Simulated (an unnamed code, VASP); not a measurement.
One calculation of Hf3SnS4, two programs

```
Hf Sn S
1.0
     3.76608    2.17435    3.16809
    -3.76608    2.17435    3.16809
     0.00000   -4.34870    3.16809
Hf Sn S
3 1 4
Cartesian
  0.0000 -2.1743 1.5840
  1.8830 1.0872 1.5840
  -1.8830 1.0872 1.5840
  0.0000 0.0000 0.0000
  0.0000 2.1743 3.1681
  -1.8830 -1.0872 3.1681
  1.8830 -1.0872 3.1681
  0.0000 0.0000 4.7521
```

Alike in both runs: functional PBE; k mesh 2 × 2 × 2; occupations gaussian, width 0.15 eV; no spin polarisation.

The unnamed code relaxed the structure, and its values are those at the end. VASP's run is a single point on that final structure, the one shown.

|  | VASP | unnamed code |
| --- | --- | --- |
| version | VASP 6.6.1 | unnamed code |
| potentials or method | VASP PAW PBE potentials, release 64 (Hf_pv, Sn_d, S) | scalar-relativistic, plane waves, PAW |
| plane-wave cutoff (eV) | 500 | 420 |
| valence electrons in the cell | 68 | 116 |

VASP gave:

```
gap on the k mesh at the Fermi level (eV) : none
pressure (GPa)                            : -0.1
```

Which values does the unnamed code return?

gap on the k mesh at the Fermi level (eV): none; pressure (GPa): 0.5.

A gap of «none» marks a metal or a gap that the smearing closes. VASP's potentials hold 68 valence electrons a cell and the unnamed code's 116, so a difference there can come from the potentials and not from the codes.

The k mesh is coarse, so the values compare programs but aren't converged. Spin-orbit coupling is off throughout.

Run times:

|  | unnamed code | VASP |
| --- | --- | --- |
| wall time | 78 s | not given |
| run on | 1 thread | 1 core |
| processor | Intel Xeon at 2.7 GHz | Intel Xeon 8259CL |
| launch command | `dft run input.yaml --threads 1 --pin off --max-ram 2560MiB --backend cpu --events-out ev --progress --plain --runs-dir out` | `mpirun -np 1 vasp_std > vasp.out` |

Each run was timed once on a shared host, so it is rough. The unnamed code's time covers its whole relaxation, of 15 steps. The unnamed code was a development build. These times show the scale of the cost.
